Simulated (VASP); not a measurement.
**Al2InSb3: single point with PBE**

Crystal: Al2InSb3.

```
Al In Sb
1.0
     2.24666   -3.89133    0.00000
    -6.73999   -3.89133    0.00000
     0.00000    0.00000  -11.02718
Al In Sb
4 2 6
Direct
  0.50000 0.83333 0.58891
  0.00000 0.33333 0.58891
  0.00000 0.66667 0.91177
  0.50000 0.16667 0.91177
  0.00000 0.00000 0.24834
  0.50000 0.50000 0.24834
  0.00000 0.00000 0.98887
  0.50000 0.50000 0.98887
  0.50000 0.83333 0.34546
  0.00000 0.33333 0.34546
  0.00000 0.66667 0.66666
  0.50000 0.16667 0.66666
```

```
Program             : VASP 6.6.1
Task                : single point
Functional          : PBE
Potentials or basis : VASP PAW PBE potentials, release 64 (Al, In_d, Sb)
Cutoff              : 520 eV
k mesh              : 4 × 2 × 2
Occupations         : gaussian, width 0.1 eV
Spin                : no spin polarisation
```

```
Pressure               : 0.0 GPa
Largest force          : 0.032 eV/Å
Band gap on the k mesh : 0.44 eV
```

Forces on the atoms (eV/Å):
```
Al  -0.014 -0.008  0.010
Al  -0.014 -0.008  0.010
Al  -0.016 -0.009  0.008
Al  -0.016 -0.009  0.008
In  -0.022 -0.013  0.008
In  -0.022 -0.013  0.008
Sb   0.014  0.008 -0.005
Sb   0.014  0.008 -0.005
Sb   0.025  0.014 -0.015
Sb   0.025  0.014 -0.015
Sb   0.014  0.008 -0.007
Sb   0.014  0.008 -0.007
```

Stress tensor (GPa, compression positive):
```
-0.01 -0.25  0.03
-0.25  0.28  0.02
 0.03  0.02 -0.12
```

Levels at points of the mesh, in eV from the valence-band top:
| k point | band 30 | band 31 | band 32 | band 33 | band 34 | band 35 | band 36 | band 37 | band 38 | band 39 |
| --- | --- | --- | --- | --- | --- | --- | --- | --- | --- | --- |
| (0.00, 0.00, 0.00) | -0.81 | -0.80 | -0.22 | 0.00 | 0.00 | 0.44 | 0.79 | 1.11 | 1.17 | 1.23 |
| (0.50, 0.00, 0.00) | -2.04 | -1.95 | -1.95 | -1.09 | -1.09 | 1.75 | 1.75 | 2.07 | 2.07 | 2.25 |
| (0.00, 0.50, 0.00) | -1.19 | -0.87 | -0.87 | -0.73 | -0.73 | 1.59 | 1.59 | 1.68 | 1.68 | 2.17 |
| (0.50, 0.50, 0.00) | -2.17 | -1.56 | -1.56 | -1.23 | -1.23 | 1.11 | 1.11 | 1.23 | 1.23 | 1.73 |
| (0.00, 0.00, 0.50) | -0.97 | -0.66 | -0.66 | -0.13 | -0.13 | 0.73 | 0.74 | 1.18 | 1.22 | 1.54 |
| (0.50, 0.00, 0.50) | -2.31 | -1.69 | -1.69 | -1.62 | -1.62 | 1.95 | 1.95 | 2.30 | 2.30 | 3.45 |
| (0.00, 0.50, 0.50) | -1.42 | -1.32 | -1.32 | -0.55 | -0.55 | 1.33 | 1.33 | 1.57 | 1.57 | 1.91 |
| (0.50, 0.50, 0.50) | -1.89 | -1.06 | -1.06 | -0.97 | -0.97 | 0.74 | 0.74 | 1.22 | 1.22 | 1.68 |

It took 2.8 min on 1 thread of AMD EPYC 9R45 96-Core Processor (Zen 5), on a shared host, peak memory 0.51 GiB.

Caveat: semilocal functionals underestimate gaps, and a narrow one can read as zero; spin-orbit coupling is left out, which moves the levels of the heavy elements. A k mesh can miss the band edges.
